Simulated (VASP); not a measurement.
# InAs (F-43m) in VASP: single point with PBEsol

Aim: the single point of InAs with PBEsol.

All numbers are computed with VASP 6.6.1; they aren't measurements. Logs are shortened: lines on timing, memory, paths and dates and some standing lists are left out, and cuts for length are marked.

## Step 1: The cell of the first run

The structure is cubic, space group F-43m (No. 216). The conventional cell has a = 6.036 Å, b = 6.036 Å, c = 6.036 Å, α = 90.00°, β = 90.00°, γ = 90.00°. In (site symmetry -43m) has 4 As at 2.61 Å within 3.4 Å. Within 3.4 Å of As (site symmetry -43m) lie 4 In at 2.61 Å.

## Step 2: Single point, PBEsol

File INCAR:

```
SYSTEM = InAs
ALGO = Normal
EDIFF = 1E-6
ENCUT = 500
GGA = PS
GGA_COMPAT = .False.
ISIF = 2
ISMEAR = -1
LASPH = .True.
LCHARG = .True.
LELF = .True.
LREAL = .False.
LVHAR = .True.
LWAVE = .False.
NBANDS = 16
NELM = 120
PREC = Accurate
SIGMA = 0.1
```

File KPOINTS:

```
k-points
0
Gamma
  8 8 8
  0 0 0
```

File POSCAR:

```
InAs
1.0
    0.0000000000      3.0180000000      3.0180000000
    3.0180000000      0.0000000000      3.0180000000
    3.0180000000      3.0180000000      0.0000000000
In As
1 1
Direct
    0.0000000000      0.0000000000      0.0000000000
    0.2500000000      0.2500000000      0.2500000000
```

Potentials or basis: VASP PAW PBE potentials, release 64 (In_d, As).

Command:

```sh
$ cat potpaw_PBE.64/In_d/POTCAR potpaw_PBE.64/As/POTCAR > POTCAR
$ mpirun -np 1 vasp_std > vasp.out
```

OUTCAR:

```text
SYSTEM = InAs
   EDIFF = 1E-6
   ENCUT = 500
   GGA = PS
   ISIF = 2
   ISMEAR = -1
   LASPH = .True.
   LREAL = .False.
   NELM = 120
   PREC = Accurate

 ion  position               nearest neighbor table
   1  0.000  0.000  0.000-   2 2.61   2 2.61   2 2.61   2 2.61
   2  0.250  0.250  0.250-   1 2.61   1 2.61   1 2.61   1 2.61

  LATTYP: Found a face centered cubic cell.
 ALAT       =     6.0360000000

  Lattice vectors:

 A1 = (   0.0000000000,   3.0180000000,   3.0180000000)
 A2 = (   3.0180000000,   0.0000000000,   3.0180000000)
 A3 = (   3.0180000000,   3.0180000000,   0.0000000000)

Analysis of symmetry for initial positions (statically):
=====================================================================
 Subroutine PRICEL returns:
 Original cell was already a primitive cell.

 Routine SETGRP: Setting up the symmetry group for a
 face centered cubic supercell.

 Subroutine GETGRP returns: Found 24 space group operations
 (whereof 24 operations were pure point group operations)
 out of a pool of 48 trial point group operations.

The static configuration has the point symmetry T_d .

Analysis of symmetry for dynamics (positions and initial velocities):
=====================================================================
 Subroutine PRICEL returns:
 Original cell was already a primitive cell.

 Routine SETGRP: Setting up the symmetry group for a
 face centered cubic supercell.

 Subroutine GETGRP returns: Found 24 space group operations
 (whereof 24 operations were pure point group operations)
 out of a pool of 48 trial point group operations.

The dynamic configuration has the point symmetry T_d .

 Subroutine INISYM returns: Found 24 space group operations
 (whereof 24 operations are pure point group operations),
 and found     1 'primitive' translations

----------------------------------------------------------------------------------------

                                     Primitive cell

  volume of cell :      54.9778

  direct lattice vectors                    reciprocal lattice vectors
     0.000000000  3.018000000  3.018000000    -0.165672631  0.165672631  0.165672631
     3.018000000  0.000000000  3.018000000     0.165672631 -0.165672631  0.165672631
     3.018000000  3.018000000  0.000000000     0.165672631  0.165672631 -0.165672631

  length of vectors
     4.268096531  4.268096531  4.268096531     0.286953414  0.286953414  0.286953414

  position of ions in fractional coordinates (direct lattice)
     0.000000000  0.000000000  0.000000000
     0.250000000  0.250000000  0.250000000

  ion indices of the primitive-cell ions
   primitive index   ion index
                 1           1
                 2           2

----------------------------------------------------------------------------------------

 KPOINTS: k-points

Automatic generation of k-mesh.
 Grid dimensions read from file:
 generate k-points for:    8    8    8

 Generating k-lattice:

  Cartesian coordinates                     Fractional coordinates (reciprocal lattice)
    -0.020709079  0.020709079  0.020709079     0.125000000  0.000000000  0.000000000
     0.020709079 -0.020709079  0.020709079     0.000000000  0.125000000  0.000000000
     0.020709079  0.020709079 -0.020709079     0.000000000  0.000000000  0.125000000

  Length of vectors
     0.035869177  0.035869177  0.035869177

  Shift w.r.t. Gamma in fractional coordinates (k-lattice)
     0.000000000  0.000000000  0.000000000

 Subroutine IBZKPT returns following result:
 ===========================================

 Found     29 irreducible k-points:

 Following reciprocal coordinates:
            Coordinates               Weight
  0.000000  0.000000  0.000000      1.000000
  0.125000  0.000000  0.000000      8.000000
  0.250000  0.000000  0.000000      8.000000
  0.375000  0.000000  0.000000      8.000000
  0.500000  0.000000  0.000000      4.000000
  0.125000  0.125000  0.000000      6.000000
[... 16 lines left out ...]
  0.500000  0.250000  0.125000     48.000000
 -0.375000  0.250000  0.125000     24.000000
 [... further k-points ...]
   k-points           NKPTS =     29   k-points in BZ     NKDIM =     29   number of bands    NBANDS=     16
   number of dos      NEDOS =    301   number of ions     NIONS =      2
   total plane-waves  NPLWV =  32768
   dimension x,y,z NGX =    32 NGY =   32 NGZ =   32
   dimension x,y,z NGXF=    64 NGYF=   64 NGZF=   64
   ions per type =               1   1
   NGX,Y,Z   is equivalent  to a cutoff of  12.46, 12.46, 12.46 a.u.
   NGXF,Y,Z  is equivalent  to a cutoff of  24.93, 24.93, 24.93 a.u.
 SYSTEM =  InAs
   PREC   = accura    normal or accurate (medium, high low for compatibility)
   ISTART =      0    job   : 0-new  1-cont  2-samecut
   ICHARG =      2    charge: 1-file 2-atom 10-const
   ISPIN  =      1    spin polarized calculation?
   LNONCOLLINEAR =      F non collinear calculations
   LSORBIT =      F    spin-orbit coupling
   LASPH  =      T    aspherical Exc in radial PAW
   ENCUT  =  500.0 eV  36.75 Ry    6.06 a.u.   7.78  7.78  7.78*2*pi/ulx,y,z
   NELM   =    120;   NELMIN=  2; NELMDL= -5     # of ELM steps
   EDIFF  = 0.1E-05   stopping-criterion for ELM
   LREAL  =      F    real-space projection
   EDIFFG = 0.1E-04   stopping-criterion for IOM
   NSW    =      0    number of steps for IOM
   IBRION =     -1    ionic relax: 0-MD 1-quasi-New 2-CG
   NFREE  =      0    steps in history (QN), initial steepest desc. (CG)
   ISIF   =      2    stress and relaxation
   ISYM   =      2    0-nonsym 1-usesym 2-fastsym
   POTIM  = 0.5000    time-step for ionic-motion
   TEBEG  =    0.0;   TEEND  =   0.0 temperature during run
   PSTRESS=    0.0 pullay stress
   NELECT =      18.0000    total number of electrons
   NUPDOWN=      -1.0000    fix difference up-down
   EMIN   =  10.00;   EMAX   =-10.00  energy-range for DOS
   EFERMI =   0.00;   METHOD = LEGACY
   ISMEAR =    -1;   SIGMA  =   0.10  broadening in eV -4-tet -1-fermi 0-gaus
   EFERMI_NEDOS =   21; number of points for ismear=-14 and -15
   IALGO  =     38    algorithm
   IMIX   =      4    mixing-type and parameters
     AMIX     =   0.40;   BMIX     =  1.00
     AMIX_MAG =   1.60;   BMIX_MAG =  1.00
  volume/ion in A,a.u.               =      27.49       185.50
  Fermi-wavevector in a.u.,A,eV,Ry     =   1.128331  2.132236 17.321990  1.273130
  Thomas-Fermi vector in A             =   2.265020
   LORBIT       =      0    0 simple, 1 ext, 2 COOP (PROOUT), +10 PAW based schemes
   GGA     = PS    functional components
   LHFCALC =     F    Hartree Fock is set to
   AEXX    =    0.0000 exact exchange contribution
   IVDW    =     0    specifies the selected vdW correction
   LEPSILON=     F    determine dielectric tensor
   LRPA    =     F    only Hartree local field effects (RPA)
 non-spin polarized calculation
  energy-cutoff  :      500.00
  volume of cell :       54.98
 maximum number of plane-waves:      1411
   NGX = 15   NGY = 15   NGZ = 15

 number of electron      17.9999991 magnetization

 Free energy of the ion-electron system (eV)
  ---------------------------------------------------
  ext. energy  EPLUGINS =         0.00000000
  ---------------------------------------------------
  free energy    TOTEN  =        -8.48011103 eV

  energy without entropy =       -8.47845670  energy(sigma->0) =       -8.47928387

 E-fermi :   4.6078     XC(G=0):  -9.3078

 val. band max:        4.4297416978   @ k =   0.0000   0.0000   0.0000
 cond. band min:       5.3147380793   @ k =   0.5000   0.0000   0.0000
 fundamental gap:      0.8849963815
 Fermi energy:         4.6077779172

 k-point     1 :       0.0000    0.0000    0.0000
  band No.  band energies     occupation
      1      -9.9161      2.00000
      2      -9.9161      2.00000
      3      -9.9161      2.00000
      4      -9.7859      2.00000
      5      -9.7859      2.00000
      6      -7.4965      2.00000
[... 8 lines left out ...]
     15      14.1095      0.00000
     16      14.1095      0.00000

 k-point     2 :       0.1250    0.0000    0.0000
  band No.  band energies     occupation
      1      -9.9376      2.00000
      2      -9.9100      2.00000
      3      -9.9100      2.00000
      4      -9.7860      2.00000
      5      -9.7860      2.00000
      6      -7.3317      2.00000
[... 8 lines left out ...]
     15      13.1835      0.00000
     16      13.1835      0.00000

 k-point     3 :       0.2500    0.0000    0.0000
  band No.  band energies     occupation
      1      -9.9857      2.00000
      2      -9.8970      2.00000
      3      -9.8970      2.00000
      4      -9.7846      2.00000
      5      -9.7846      2.00000
      6      -6.8806      2.00000
[... 8 lines left out ...]
     15      12.9377      0.00000
     16      12.9377      0.00000

 k-point     4 :       0.3750    0.0000    0.0000
  band No.  band energies     occupation
      1     -10.0297      2.00000
      2      -9.8867      2.00000
      3      -9.8867      2.00000
      4      -9.7803      2.00000
      5      -9.7803      2.00000
      6      -6.3024      2.00000
[... 8 lines left out ...]
     15      13.8929      0.00000
     16      13.8929      0.00000

 k-point     5 :       0.5000    0.0000    0.0000
  band No.  band energies     occupation
      1     -10.0470      2.00000
      2      -9.8834      2.00000
      3      -9.8834      2.00000
      4      -9.7775      2.00000
      5      -9.7775      2.00000
      6      -5.9925      2.00000
[... 8 lines left out ...]
     15      15.1472      0.00000
     16      15.1472      0.00000

 k-point     6 :       0.1250    0.1250    0.0000
  band No.  band energies     occupation
      1      -9.9507      2.00000
      2      -9.9042      2.00000
      3      -9.9042      2.00000
      4      -9.7906      2.00000
      5      -9.7824      2.00000
      6      -7.2774      2.00000
[... 8 lines left out ...]
     15      13.0296      0.00000
     16      14.2774      0.00000

 k-point     7 :       0.2500    0.1250    0.0000
  band No.  band energies     occupation
      1      -9.9895      2.00000
      2      -9.8931      2.00000
      3      -9.8904      2.00000
      4      -9.7942      2.00000
      5      -9.7791      2.00000
      6      -6.9216      2.00000
[... 8 lines left out ...]
     15      13.9109      0.00000
     16      13.9756      0.00000

 k-point     8 :       0.3750    0.1250    0.0000
  band No.  band energies     occupation
      1     -10.0295      2.00000
      2      -9.8841      2.00000
      3      -9.8789      2.00000
      4      -9.7922      2.00000
      5      -9.7759      2.00000
      6      -6.3732      2.00000
[... 8 lines left out ...]
     15      13.7993      0.00000
     16      14.5761      0.00000

 k-point     9 :       0.5000    0.1250    0.0000
  band No.  band energies     occupation
      1     -10.0516      2.00000
      2      -9.8800      2.00000
      3      -9.8751      2.00000
      4      -9.7852      2.00000
      5      -9.7762      2.00000
      6      -5.9312      2.00000
[... 8 lines left out ...]
     15      14.5549      0.00000
     16      15.2098      0.00000
[... 172 lines left out ...]
 k-point    19 :       0.5000    0.3750    0.0000
  band No.  band energies     occupation
      1     -10.0956      2.00000
      2      -9.8433      2.00000
      3      -9.8380      2.00000
      4      -9.8184      2.00000
      5      -9.7658      2.00000
      6      -5.5471      2.00000
[... 8 lines left out ...]
     15      15.7690      0.00000
     16      16.3301      0.00000

 k-point    20 :      -0.3750    0.3750    0.0000
  band No.  band energies     occupation
      1     -10.0859      2.00000
      2      -9.8559      2.00000
      3      -9.8434      2.00000
      4      -9.8073      2.00000
      5      -9.7729      2.00000
      6      -5.4560      2.00000
[... 8 lines left out ...]
     15      14.3615      0.00000
     16      17.1795      0.00000

 k-point    21 :       0.5000    0.5000    0.0000
  band No.  band energies     occupation
      1     -10.1073      2.00000
      2      -9.8315      2.00000
      3      -9.8315      2.00000
      4      -9.8265      2.00000
      5      -9.7622      2.00000
      6      -5.4403      2.00000
[... 8 lines left out ...]
     15      15.9260      0.00000
     16      16.6133      0.00000

 k-point    22 :       0.3750    0.2500    0.1250
  band No.  band energies     occupation
      1     -10.0249      2.00000
      2      -9.8811      2.00000
      3      -9.8762      2.00000
      4      -9.7983      2.00000
      5      -9.7759      2.00000
      6      -6.5118      2.00000
[... 8 lines left out ...]
     15      14.5155      0.00000
     16      15.1371      0.00000

 k-point    23 :       0.5000    0.2500    0.1250
  band No.  band energies     occupation
      1     -10.0530      2.00000
      2      -9.8755      2.00000
      3      -9.8647      2.00000
      4      -9.7957      2.00000
      5      -9.7761      2.00000
      6      -5.9929      2.00000
[... 8 lines left out ...]
     15      14.6702      0.00000
     16      15.4610      0.00000

 k-point    24 :      -0.3750    0.2500    0.1250
  band No.  band energies     occupation
      1     -10.0635      2.00000
      2      -9.8746      2.00000
      3      -9.8605      2.00000
      4      -9.7914      2.00000
      5      -9.7782      2.00000
      6      -5.7213      2.00000
[... 8 lines left out ...]
     15      14.7457      0.00000
     16      15.4923      0.00000

 [... further k-points ...]
[... 5 lines left out ...]
  --------------------------------------------------------------------------------------
  -------------------------------------------------------------------------------------
  Total        0.5527781      0.5527781      0.5527781      0.0000000      0.0000000     -0.0000000
  in kB       16.1091896     16.1091896     16.1091896      0.0000000      0.0000000     -0.0000000
  external PRESSURE =      16.1091896 kB  Pullay stress =       0.0000000 kB

 VOLUME and BASIS-vectors are now :
 -----------------------------------------------------------------------------
  energy-cutoff  :      500.00
  volume of cell :       54.98
      direct lattice vectors                 reciprocal lattice vectors
     0.000000000  3.018000000  3.018000000    -0.165672631  0.165672631  0.165672631
     3.018000000  0.000000000  3.018000000     0.165672631 -0.165672631  0.165672631
     3.018000000  3.018000000  0.000000000     0.165672631  0.165672631 -0.165672631

 POSITION                                       TOTAL-FORCE (eV/Angst)
 -----------------------------------------------------------------------------------
      0.00000      0.00000      0.00000        -0.000000     -0.000000     -0.000000
      1.50900      1.50900      1.50900         0.000000      0.000000      0.000000
 -----------------------------------------------------------------------------------
    total drift:                               -0.000000     -0.000000     -0.000000

  FREE ENERGIE OF THE ION-ELECTRON SYSTEM (eV)
  ---------------------------------------------------
  free  energy   TOTEN  =        -8.4801110298 eV

  energy  without entropy=       -8.4784567016  energy(sigma->0) =       -8.47928387
```

Run time: 32 s. Hardware: 1 thread of Intel Xeon 8481C, shared host; peak memory 0.18 GiB.

Results:

* Free energy: -8.4801 eV
* Pressure: 1.6 GPa
* Band gap on the k mesh: zero (filled and empty bands touch)

Caveat: semilocal functionals underestimate gaps, and a narrow one can read as zero; the PAW data sets were made with another functional, which shifts forces and pressure a little; spin-orbit coupling is left out, which moves the levels of the heavy elements.

The gap in the log of VASP goes by the Fermi energy; the results here count the filled bands.